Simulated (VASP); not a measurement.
# Cd3SeS2 (Imm2) in VASP: relaxation of cell and atoms with PBE

Aim: the relaxation of cell and atoms of Cd3SeS2 with PBE.

Everything below comes from runs of VASP 6.6.1. Logs are shortened: lines on timing, memory, paths and dates and some standing lists are left out, and cuts for length are marked.

**1. The cell of the first run**

Symmetry: Imm2, No. 44, orthorhombic system. Conventional cell: a = 4.190 Å, b = 12.570 Å, c = 5.920 Å, α = 90.00°, β = 90.00°, γ = 90.00°. Within 3.4 Å of Cd (site symmetry m) lie 3 S at 2.56 to 2.57 Å and 1 Se at 2.57 Å. Cd (site symmetry mm2) has 2 Se at 2.57 Å and 2 S at 2.57 Å within 3.4 Å. Within 3.4 Å of Se (site symmetry mm2) lie 4 Cd at 2.57 Å. Within 3.4 Å of S (site symmetry m) lie 4 Cd at 2.56 to 2.57 Å.

**2. Relaxation of cell and atoms, PBE**

File INCAR:

```
SYSTEM = Cd3SeS2
PREC     = Accurate       ! precision mode
ENCUT    = 600            ! plane-wave cutoff, eV
EDIFF    = 1E-7           ! SCF threshold, eV
ISMEAR   = 0              ! smearing method
SIGMA    = 0.15           ! smearing width, eV
LREAL    = .False.        ! projectors in reciprocal space
LASPH    = .True.         ! aspherical terms in the spheres
NELM     = 60             ! most SCF steps
ALGO     = Normal         ! electronic algorithm
ISIF     = 3              ! what is computed and relaxed
LWAVE    = .False.        ! write WAVECAR
LCHARG   = .False.        ! write CHGCAR
GGA      = PE             ! functional
IBRION   = 2              ! ionic algorithm
NSW      = 36             ! ionic steps
EDIFFG   = -0.08          ! ionic threshold
```

File KPOINTS:

```
Automatic mesh
0
Gamma
  4 4 4
  0 0 0
```

File POSCAR:

```
Cd3SeS2
1.0
   -2.0950000000      6.2850000000      2.9600000000
    2.0950000000     -6.2850000000      2.9600000000
    2.0950000000      6.2850000000     -2.9600000000
Cd Se S
3 1 2
Direct
    0.0833300000      0.2500000000      0.8333300000
    0.4166700000      0.2500000000      0.1666700000
    0.7500000000      0.2500000000      0.5000000000
    0.0000000000      0.0000000000      0.0000000000
    0.6666700000      0.0000000000      0.6666700000
    0.3333300000      0.0000000000      0.3333300000
```

Potentials or basis: VASP PAW PBE potentials, release 64 (Cd, Se, S).

Launch:

```console
$ cat potpaw_PBE.64/Cd/POTCAR potpaw_PBE.64/Se/POTCAR potpaw_PBE.64/S/POTCAR > POTCAR
$ mpirun -np 1 vasp_std > vasp.out
```

OUTCAR:

```text
SYSTEM = Cd3SeS2
   PREC = Accurate
   ENCUT = 600
   EDIFF = 1E-7
   ISMEAR = 0
   LREAL = .False.
   LASPH = .True.
   NELM = 60
   ISIF = 3
   GGA = PE
   IBRION = 2
   NSW = 36
   EDIFFG = -0.08

 ion  position               nearest neighbor table
   1  0.083  0.250  0.833-   5 2.56   6 2.57   6 2.57   4 2.57
   2  0.417  0.250  0.167-   6 2.56   5 2.57   5 2.57   4 2.57
   3  0.750  0.250  0.500-   4 2.57   4 2.57   5 2.57   6 2.57
   4  0.000  0.000  0.000-   3 2.57   3 2.57   1 2.57   2 2.57
   5  0.667  0.000  0.667-   1 2.56   2 2.57   2 2.57   3 2.57
   6  0.333  0.000  0.333-   2 2.56   1 2.57   1 2.57   3 2.57

  LATTYP: Found a body centered orthorhombic cell.
 ALAT       =     4.1900000000
 B/A-ratio  =     1.4128878282
 C/A-ratio  =     3.0000000000

  Lattice vectors:

 A1 = (   2.0950000000,  -6.2850000000,  -2.9600000000)
 A2 = (  -2.0950000000,  -6.2850000000,   2.9600000000)
 A3 = (  -2.0950000000,   6.2850000000,  -2.9600000000)

Analysis of symmetry for initial positions (statically):
=====================================================================
 Subroutine PRICEL returns:
 Original cell was already a primitive cell.

 Routine SETGRP: Setting up the symmetry group for a
 body centered orthorhombic supercell.

 Subroutine GETGRP returns: Found  4 space group operations
 (whereof  4 operations were pure point group operations)
 out of a pool of  8 trial point group operations.

The static configuration has the point symmetry C_2v.

Analysis of symmetry for dynamics (positions and initial velocities):
=====================================================================
 Subroutine PRICEL returns:
 Original cell was already a primitive cell.

 Routine SETGRP: Setting up the symmetry group for a
 body centered orthorhombic supercell.

 Subroutine GETGRP returns: Found  4 space group operations
 (whereof  4 operations were pure point group operations)
 out of a pool of  8 trial point group operations.

The dynamic configuration has the point symmetry C_2v.

 Subroutine INISYM returns: Found  4 space group operations
 (whereof  4 operations are pure point group operations),
 and found     1 'primitive' translations

----------------------------------------------------------------------------------------

                                     Primitive cell

  volume of cell :     155.8982

  direct lattice vectors                    reciprocal lattice vectors
    -2.095000000  6.285000000  2.960000000     0.000000000  0.079554495  0.168918919
     2.095000000 -6.285000000  2.960000000     0.238663484  0.000000000  0.168918919
     2.095000000  6.285000000 -2.960000000     0.238663484  0.079554495  0.000000000

  length of vectors
     7.256159452  7.256159452  7.256159452     0.186715074  0.292393331  0.251573402

  position of ions in fractional coordinates (direct lattice)
     0.083330000  0.250000000  0.833330000
     0.416670000  0.250000000  0.166670000
     0.750000000  0.250000000  0.500000000
     0.000000000  0.000000000  0.000000000
     0.666670000  0.000000000  0.666670000
     0.333330000  0.000000000  0.333330000

  ion indices of the primitive-cell ions
   primitive index   ion index
                 1           1
                 2           2
                 3           3
                 4           4
                 5           5
                 6           6

----------------------------------------------------------------------------------------

 KPOINTS: Automatic mesh

Automatic generation of k-mesh.
 Grid dimensions read from file:
 generate k-points for:    4    4    4

 Generating k-lattice:

  Cartesian coordinates                     Fractional coordinates (reciprocal lattice)
     0.000000000  0.019888624  0.042229730     0.250000000  0.000000000  0.000000000
     0.059665871  0.000000000  0.042229730     0.000000000  0.250000000 -0.000000000
     0.059665871  0.019888624  0.000000000     0.000000000 -0.000000000  0.250000000

  Length of vectors
     0.046678768  0.073098333  0.062893350

  Shift w.r.t. Gamma in fractional coordinates (k-lattice)
     0.000000000  0.000000000  0.000000000

 Subroutine IBZKPT returns following result:
 ===========================================

 Found     18 irreducible k-points:

 Following reciprocal coordinates:
            Coordinates               Weight
  0.000000  0.000000  0.000000      1.000000
  0.250000  0.000000  0.000000      4.000000
  0.500000  0.000000  0.000000      2.000000
  0.000000  0.250000 -0.000000      4.000000
  0.250000  0.250000  0.000000      8.000000
  0.500000  0.250000  0.000000      8.000000
[... 10 lines left out ...]
 -0.250000 -0.250000  0.250000      2.000000
  0.500000  0.500000  0.500000      1.000000
   k-points           NKPTS =     18   k-points in BZ     NKDIM =     18   number of bands    NBANDS=     32
   number of dos      NEDOS =    301   number of ions     NIONS =      6
   total plane-waves  NPLWV = 216000
   dimension x,y,z NGX =    60 NGY =   60 NGZ =   60
   dimension x,y,z NGXF=   120 NGYF=  120 NGZF=  120
   ions per type =               3   1   2
   NGX,Y,Z   is equivalent  to a cutoff of  13.75, 13.75, 13.75 a.u.
   NGXF,Y,Z  is equivalent  to a cutoff of  27.49, 27.49, 27.49 a.u.
 SYSTEM =  Cd3SeS2
   PREC   = accura    normal or accurate (medium, high low for compatibility)
   ISTART =      0    job   : 0-new  1-cont  2-samecut
   ICHARG =      2    charge: 1-file 2-atom 10-const
   ISPIN  =      1    spin polarized calculation?
   LNONCOLLINEAR =      F non collinear calculations
   LSORBIT =      F    spin-orbit coupling
   LASPH  =      T    aspherical Exc in radial PAW
   ENCUT  =  600.0 eV  44.10 Ry    6.64 a.u.  14.49 14.49 14.49*2*pi/ulx,y,z
   NELM   =     60;   NELMIN=  2; NELMDL= -5     # of ELM steps
   EDIFF  = 0.1E-06   stopping-criterion for ELM
   LREAL  =      F    real-space projection
   EDIFFG = -.8E-01   stopping-criterion for IOM
   NSW    =     36    number of steps for IOM
   IBRION =      2    ionic relax: 0-MD 1-quasi-New 2-CG
   NFREE  =      1    steps in history (QN), initial steepest desc. (CG)
   ISIF   =      3    stress and relaxation
   ISYM   =      2    0-nonsym 1-usesym 2-fastsym
   POTIM  = 0.5000    time-step for ionic-motion
   TEBEG  =    0.0;   TEEND  =   0.0 temperature during run
   PSTRESS=    0.0 pullay stress
   NELECT =      54.0000    total number of electrons
   NUPDOWN=      -1.0000    fix difference up-down
   EMIN   =  10.00;   EMAX   =-10.00  energy-range for DOS
   EFERMI =   0.00;   METHOD = LEGACY
   ISMEAR =     0;   SIGMA  =   0.15  broadening in eV -4-tet -1-fermi 0-gaus
   EFERMI_NEDOS =   21; number of points for ismear=-14 and -15
   IALGO  =     38    algorithm
   IMIX   =      4    mixing-type and parameters
     AMIX     =   0.40;   BMIX     =  1.00
     AMIX_MAG =   1.60;   BMIX_MAG =  1.00
  volume/ion in A,a.u.               =      25.98       175.34
  Fermi-wavevector in a.u.,A,eV,Ry     =   1.149721  2.172657 17.984971  1.321858
  Thomas-Fermi vector in A             =   2.286389
   LORBIT       =      0    0 simple, 1 ext, 2 COOP (PROOUT), +10 PAW based schemes
   GGA     = PE    functional components
   LHFCALC =     F    Hartree Fock is set to
   AEXX    =    0.0000 exact exchange contribution
   IVDW    =     0    specifies the selected vdW correction
   LEPSILON=     F    determine dielectric tensor
   LRPA    =     F    only Hartree local field effects (RPA)
 conjugate gradient relaxation of ions
 non-spin polarized calculation
 Gauss-broadening in eV      SIGMA  =   0.15
  energy-cutoff  :      600.00
  volume of cell :      155.90
 maximum number of plane-waves:      5271
 NGX is ok and might be reduce to    60

--------------------------------------- Ionic step        1  -------------------------------------------

 number of electron      54.0000002 magnetization

 Free energy of the ion-electron system (eV)
  ---------------------------------------------------
  ext. energy  EPLUGINS =         0.00000000
  ---------------------------------------------------
  free energy    TOTEN  =       -17.60155686 eV

  energy without entropy =      -17.60155668  energy(sigma->0) =      -17.60155677

------------------------ aborting loop because EDIFF is reached ----------------------------------------

  FORCE on cell =-STRESS in cart. coord.  units (eV):
  Direction    XX          YY          ZZ          XY          YZ          ZX
  --------------------------------------------------------------------------------------
  -------------------------------------------------------------------------------------
  Total        3.1645700      2.9639706      2.9717390      0.0000000      0.0000000      0.0000000
  in kB       32.5225266     30.4609518     30.5407872      0.0000000      0.0000000      0.0000000
  external PRESSURE =      31.1747552 kB  Pullay stress =       0.0000000 kB
[... 145 lines left out ...]
  energy  without entropy=      -17.7365044297  energy(sigma->0) =      -17.73650591

--------------------------------------- Ionic step        5  -------------------------------------------

 number of electron      54.0000003 magnetization

 Free energy of the ion-electron system (eV)
  ---------------------------------------------------
  ext. energy  EPLUGINS =         0.00000000
  ---------------------------------------------------
  free energy    TOTEN  =       -17.74961655 eV

  energy without entropy =      -17.74961321  energy(sigma->0) =      -17.74961488

 E-fermi :   1.2171     XC(G=0):  -8.8201

 val. band max:        0.8185749962   @ k =   0.0000   0.0000   0.0000
 cond. band min:       1.6055430825   @ k =   0.0000   0.0000   0.0000
 fundamental gap:      0.7869680863
 Fermi energy:         1.2171348819

 k-point     1 :       0.0000    0.0000    0.0000
  band No.  band energies     occupation
      1     -11.3807      2.00000
      2     -10.9396      2.00000
      3     -10.9267      2.00000
      4      -6.8755      2.00000
      5      -6.8736      2.00000
      6      -6.8717      2.00000
[... 652 lines left out ...]
  FREE ENERGIE OF THE ION-ELECTRON SYSTEM (eV)
  ---------------------------------------------------
  free  energy   TOTEN  =       -17.7496165529 eV

  energy  without entropy=      -17.7496132120  energy(sigma->0) =      -17.74961488

 reached required accuracy - stopping structural energy minimisation
```

It took 11 min on 1 thread of AMD EPYC 9R45 (Zen 5), shared host; peak memory 0.55 GiB.

What came out:

* Free energy: -17.7496 eV
* Relaxed volume: 27.28 Å³/atom
* Relaxed cell: a = 7.369 Å, b = 7.369 Å, c = 7.369 Å, α = 146.34°, β = 60.01°, γ = 131.87°
* Space group after relaxing (to 0.1 Å): Imm2 (No. 44)
* Energy gained by relaxing: 24.7 meV/atom
* Ionic steps: 5
* Pressure after relaxing: 0.1 GPa
* Largest force after relaxing: 0.079 eV/Å
* Band gap on the k mesh: 0.79 eV

Forces on the atoms (eV/Å):
```
Cd   0.000 -0.013  0.013
Cd   0.000  0.013  0.013
Cd   0.000  0.000  0.011
Se   0.000  0.000  0.046
S    0.000  0.067 -0.041
S    0.000 -0.067 -0.041
```

Stress tensor (GPa, compression positive):
```
0.06 0.00 0.00
0.00 0.23 0.00
0.00 0.00 0.11
```

Step by step:
```csv
step,energy change (eV),largest force (eV/Å),pressure (GPa),volume (Å³)
1,0.0000,0.7092,3.12,155.90
2,-0.1136,0.3397,-0.93,167.59
3,-0.1165,0.3853,-0.44,165.86
4,-0.1350,0.2444,-0.25,165.07
5,-0.1481,0.0787,0.14,163.66
```

Final structure:
```xyz
6
Lattice="-2.1335 6.3818 3.0051 2.1335 -6.3818 3.0051 2.1335 6.3818 -3.0051" Properties=species:S:1:pos:R:3 pbc="T T T"
Cd    2.1335    4.1916   -1.4600
Cd    0.0000    2.1902    1.5451
Cd    0.0000    6.3818    1.4146
Se    0.0000    0.0000    0.0039
S     2.1335    2.1347    3.0045
S     2.1335   -2.1347    3.0045
```

Caveat: semilocal functionals underestimate gaps, and a narrow one can read as zero; the relaxation stopped at a loose force limit of 0.08 eV/Å, so its end isn't a converged minimum.
